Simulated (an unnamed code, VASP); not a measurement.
# Ti3AgN in VASP and in the unnamed code

```
Ag N Ti
1.0
     4.15512   -0.00002   -0.00001
    -0.00002    4.15512   -0.00002
    -0.00001   -0.00002    4.15508
Ag N Ti
1 1 3
Cartesian
  0.0012 0.0036 0.0041
  2.0787 2.0812 2.0816
  0.0012 2.0812 2.0817
  2.0787 0.0036 2.0817
  2.0787 2.0812 0.0041
```

Alike in both runs: functional r2SCAN; k mesh 5 × 5 × 5; occupations fermi-dirac, width 0.0651 eV; no spin polarisation; Hubbard terms Ti d U = 3.0 eV.

The unnamed code relaxed the structure, and its values are those at the end. VASP's run is a single point on that final structure, the one shown.

|  | VASP | unnamed code |
| --- | --- | --- |
| version | VASP 6.6.1 | unnamed code |
| potentials or method | VASP PAW PBE potentials, release 64 (Ag_sv_GW, N, Ti_sv) | PAW plane waves |
| plane-wave cutoff (eV) | 770 | 500 |
| valence electrons in the cell | 60 | 60 |

```csv
,VASP,unnamed code,unnamed code less VASP
gap on the k mesh at the Fermi level (eV),none,none,-
pressure (GPa),2.5,0.0,-2.52
```

VASP's potentials were made for PBE, not for r2SCAN. The programs project onto different local orbitals, so the same U acts differently, and such runs can settle in different states. A gap of «none» marks a metal or a gap that the smearing closes. The unnamed code's warnings: displaced walk ended near start symmetry, filled band counts differ across k points, relaxation start displaced.

Run times:

- unnamed code: 231 s of wall time on 1 thread of an Intel Xeon Platinum 8259CL (Skylake/Cascade Lake), started by `dft run input.yaml --threads 1 --pin off --max-ram 2560MiB --backend cpu --events-out ev --progress --plain --runs-dir out`.

Each time is that of a single run on a shared host, so it is rough. The unnamed code's time covers its whole relaxation, of 5 steps. The unnamed code was a development build. These times show the scale of the cost.
